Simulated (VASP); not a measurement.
# Mo: single point with PBEsol

Mo:

```
Mo
1.0
     2.87229    0.00000    0.00000
    -1.43614    2.48747    0.00000
     0.00000    0.00000    2.42742
Mo
1
Direct
  0.00000 0.00000 0.50000
```

This cell differs from its parent crystal: strain +0.050 along x and y, -0.050 along z.

```yaml
Program: VASP 6.6.1
Task: single point
Functional: PBEsol
Potentials_or_basis: VASP PAW PBE potentials, release 64 (Mo_sv)
Cutoff: 520 eV
k_mesh: 18 × 18 × 18
Occupations: gaussian, width 0.15 eV
Spin: no spin polarisation
Dipole_correction: no
Further_INCAR_settings: ALGO = Normal; EDIFF = 1e-07; NBANDS = 13
```

```json
{"Pressure": "-10.1 GPa", "Band gap on the k mesh": "zero (bands 7 and 8 overlap by 1.53 eV)"}
```

Stress tensor (GPa, compression positive):
```
-15.43   0.00   0.00
  0.00 -15.43   0.00
  0.00   0.00   0.56
```

Levels at points of the mesh, in eV from the Fermi level:
| k point | band 3 | band 4 | band 5 | band 6 | band 7 | band 8 | band 9 | band 10 | band 11 | band 12 |
| --- | --- | --- | --- | --- | --- | --- | --- | --- | --- | --- |
| (0.00, 0.00, 0.00) | -34.35 | -33.59 | -6.45 | -4.15 | -0.85 | -0.85 | 4.52 | 4.52 | 12.37 | 18.26 |
| (0.50, 0.00, 0.00) | -34.57 | -33.50 | -4.42 | -3.42 | 0.66 | 2.44 | 3.61 | 4.07 | 8.69 | 12.18 |
| (0.00, 0.00, 0.50) | -34.08 | -34.08 | -2.75 | -0.12 | -0.12 | 0.37 | 0.37 | 0.97 | 11.93 | 16.46 |
| (0.50, 0.00, 0.50) | -34.89 | -34.28 | -5.02 | -2.31 | -1.13 | 4.21 | 6.39 | 6.90 | 7.11 | 16.40 |

Run time: 24 s on 1 thread of Intel(R) Xeon(R) Platinum 8559C (Emerald Rapids), on a shared host, peak memory 0.19 GiB.

Caveat: the cell differs from its parent crystal (strain +0.050 along x and y, -0.050 along z); the stress differs along the axes, from -15 to 1 GPa; the PAW data sets were made with another functional, which shifts forces and pressure a little.
